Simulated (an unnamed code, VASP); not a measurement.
Two plane-wave programs on SiSO

```xyz
3
Lattice="3.0519 0.0000 0.0000 -1.5259 2.6430 0.0000 0.0000 0.0000 28.7492" Properties=species:S:1:pos:R:3 pbc="T T T"
Si    0.0000    1.7620    9.1506
O     1.5259    0.8810   10.1739
S     1.5259    0.8810    7.6754
```

Change from the starting cell: hydrostatic strain +4.0%.

Alike in both runs: task single point; functional HSE06; k mesh 9 × 9 × 1; occupations fermi-dirac, width 0.02 eV; no spin polarisation.

```csv
,VASP,unnamed code
version,VASP 6.6.1,unnamed code
potentials or method,"VASP PAW PBE potentials, release 64 (Si, O, S)","plane waves, PAW"
plane-wave cutoff (eV),520,420
valence electrons in the cell,16,16
```

```csv
,VASP,unnamed code,unnamed code less VASP
rms of the force components (eV/Å),0.131,0.124,-0.0068
```

Atom by atom the forces differ by 0.037 eV/Å (rms over components). The unnamed code's warnings: stress exchange threshold loose, stress scf threshold loose.

Run times:

|  | VASP | unnamed code |
| --- | --- | --- |
| wall time | not given | 176 s |
| run on | 1 core | 4 threads |
| processor | Intel Xeon Platinum 8488C (Sapphire Rapids) | AMD EPYC (Zen 3) |
| launch command | `mpirun -np 1 vasp_std > vasp.out` | `dft run input.yaml --threads 4 --pin off --max-ram 5529MiB --backend cpu --events-out ev --progress --plain --runs-dir out` |

Each time is that of a single run on a shared host, so it is rough. A time includes anything else that the run computed. The unnamed code was a development build. These times show the scale of the cost.
